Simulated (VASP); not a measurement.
Wanted: the native input for a VASP 6.6.1 run.

* Task: single point
* Functional: LDA
* Potentials or basis: VASP PAW LDA potentials, release 64 (Au)
* Cutoff: 400 eV
* k mesh: 9 × 9 × 1
* Occupations: methfessel-paxton, width 0.1 eV
* Spin: no spin polarisation
* Dipole correction: yes
* Further INCAR settings: ALGO = Normal; EDIFF = 1e-06; NBANDS = 60; NELMDL = -8

The structure of Au lies in POSCAR:

```
Au
1.0
    4.8889137556      0.0000000000      0.0000000000
   -2.4444568778      4.2339235092      0.0000000000
    0.0000000000      0.0000000000     21.3745905516
Au
9
Direct
    0.3333330000      0.6666666667      0.3274916534
    0.0000003333      0.0000003333      0.3274916534
    0.6666666667      0.3333330000      0.3274916534
    0.3331245928      0.3331245928      0.4395348444
    0.0002087405      0.6666666667      0.4395348444
    0.6666666667      0.0002087405      0.4395348444
    0.3333333333      0.0000000000      0.5519295277
    0.0000000000      0.3333333333      0.5519295277
    0.6666666667      0.6666666667      0.5512016691
```

One way to write it, as run:

INCAR

```
PREC = Accurate
ENCUT = 400
EDIFF = 1E-6
ISMEAR = 1
SIGMA = 0.1
LREAL = F
LASPH = T
NELM = 120
ALGO = Normal
ISIF = 2
LWAVE = F
LCHARG = T
LDIPOL = T
IDIPOL = 3
DIPOL = 0.5 0.5 0.440
GGA = CA
LELF = T
LVHAR = T
LVACPOTAV = T
NBANDS = 60
GGA_COMPAT = F
NELMDL = -8
```

KPOINTS

```
Automatic mesh
0
Gamma
  9 9 1
```

Potentials or basis: VASP PAW LDA potentials, release 64 (Au).

The run is started by

```console
$ cat potpaw_LDA.64/Au/POTCAR > POTCAR
$ mpirun -np 1 vasp_std > vasp.out
```

Results of the run:

```
Largest force          : 0.039 eV/Å
Band gap on the k mesh : zero (an odd number of electrons rules out a gap without spin polarisation)
```

Caveat: spin-orbit coupling is left out, which moves the levels of the heavy elements.

Wall time 5.8 min on 1 thread of Intel Xeon 8481C, with other jobs on the host, peak memory 0.35 GiB.
